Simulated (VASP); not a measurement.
A run of VASP 6.6.1:

The input INCAR:

```
PREC = Accurate
ENCUT = 520
EDIFF = 1E-6
ISMEAR = 0
SIGMA = 0.1
LREAL = False
LASPH = True
NELM = 100
ALGO = Normal
ISIF = 2
LWAVE = False
LCHARG = False
LDIPOL = True
IDIPOL = 3
DIPOL = 0.5 0.5 0.352
GGA = PE
IVDW = 12
NBANDS = 32
```

The input KPOINTS:

```
Automatic mesh
0
Gamma
  6 6 1
```

POSCAR

```
Ga2Sb2CO
1.0
    4.3343814647      0.0000000000      0.0000000000
   -2.1671907324      3.7536844581      0.0000000000
    0.0000000000      0.0000000000     23.6197422994
Sb Ga O C
2 2 1 1
Direct
    0.0000000000      0.0000000000      0.1693498578
    0.3333333333      0.6666666667      0.3259656336
    0.3333333333      0.6666666667      0.2068080104
    0.6666666667      0.3333333333      0.3585874135
    0.6666666667      1.0000000000      0.5025347927
    0.6666666667      1.0000000000      0.5512228768
```

Potentials or basis: VASP PAW PBE potentials, release 64 (Sb, Ga_d, O, C).

The run is started by

```sh
$ cat potpaw_PBE.64/Sb/POTCAR potpaw_PBE.64/Ga_d/POTCAR potpaw_PBE.64/O/POTCAR potpaw_PBE.64/C/POTCAR > POTCAR
$ mpirun -np 1 vasp_std > vasp.out
```

Hardware: 1 thread of Intel(R) Xeon(R) 6975P-C (Granite Rapids), with other jobs on the host.

Estimate the wall time of this run.

It took 7.3 min on 1 thread of Intel(R) Xeon(R) 6975P-C (Granite Rapids), with other jobs on the host, peak memory 0.6 GiB. Counts: scf iterations 22, k points 20.
